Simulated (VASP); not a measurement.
The system is Si4Mo.

```
Si Mo
1.0
     3.35648   -3.52453    0.00000
     3.35648    3.52453    0.00000
     0.00000    0.00000    3.01401
Si Mo
4 1
Direct
  0.81060 0.18940 0.50000
  0.18940 0.81060 0.50000
  0.28520 0.28520 0.00000
  0.71480 0.71480 0.00000
  0.00000 0.00000 0.00000
```

The cell was generated, and may not be a known phase.

```yaml
Program: VASP 6.6.1
Task: relaxation of cell and atoms
Functional: PBE
Potentials_or_basis: VASP PAW PBE potentials, release 64 (Si, Mo_sv)
Cutoff: 500 eV
k_mesh: 4 × 4 × 5
Occupations: gaussian, width 0.2 eV
Spin: no spin polarisation
```

At the start: pressure 87.2 GPa; volume 14.26 Å³/atom.

**Question.** Where does the relaxation end?

**Answer.** Over 23 steps the energy falls by 2598.8 meV/atom and the volume is 16.41 Å³/atom (+15.1 %); space group Cmmm (No. 65, to 0.1 Å) before and after.

The path:
| step | energy change (eV) | largest force (eV/Å) | pressure (GPa) | volume (Å³) |
| --- | --- | --- | --- | --- |
| 1 | 0.0000 | 13.2999 | 87.23 | 71.31 |
| 2 | -2.5575 | 0.5365 | -12.63 | 184.70 |
| 3 | -4.9496 | 0.8879 | -15.71 | 159.26 |
| 4 | -7.2780 | 1.0103 | -17.84 | 138.89 |
| 5 | -11.1922 | 1.2632 | -9.63 | 101.42 |
| 6 | -11.1403 | 2.8744 | 0.69 | 92.13 |
| 7 | -11.2852 | 1.9224 | -5.71 | 97.16 |
| 8 | -11.2839 | 2.0207 | -5.09 | 96.59 |
| 9 | -11.8894 | 1.3145 | -2.33 | 90.25 |
| 10 | -12.0447 | 0.6251 | 1.41 | 85.84 |
| 11 | -12.4347 | 0.9600 | 2.07 | 83.46 |
| 12 | -12.1249 | 3.3573 | 13.83 | 77.14 |
| 13 | -12.6369 | 1.4183 | 3.69 | 81.71 |
| 14 | -12.6102 | 2.1366 | 7.05 | 79.77 |
| 15 | -12.6637 | 1.6734 | 5.05 | 80.83 |
| 16 | -12.8026 | 0.8089 | -4.46 | 85.84 |
| 17 | -12.8398 | 0.9648 | -1.75 | 84.16 |
| 18 | -12.9486 | 0.3473 | -0.53 | 82.77 |
| 19 | -12.9694 | 0.3504 | 0.63 | 81.85 |
| 20 | -12.9865 | 0.1936 | -0.26 | 82.33 |
| 21 | -12.9910 | 0.0710 | -0.94 | 82.74 |
| 22 | -12.9907 | 0.0496 | 1.12 | 81.35 |
| 23 | -12.9939 | 0.0161 | 0.05 | 82.05 |

Final structure:
```
Si Mo
1.0
     3.95517   -3.84312    0.00000
     3.95517    3.84312    0.00000
     0.00000    0.00000    2.69901
Si Mo
4 1
Direct
  0.71128 0.28872 0.50000
  0.28872 0.71128 0.50000
  0.32163 0.32163 0.00000
  0.67837 0.67837 0.00000
  0.00000 0.00000 0.00000
```

Caveat: the k points lie up to 0.47 Å⁻¹ apart in the final cell, too coarse for converged energies and pressures of a metal; the volume moved by over 15 % at a fixed basis, so the end points are rough.

Run time: the PBE cell relaxation behind this (5 atoms in its input) took 8.8 min of wall time on one MPI rank of Intel Xeon (Emerald Rapids). Command: `mpirun -np 1 vasp_std > vasp.out`. The host was shared, so the time is rough.
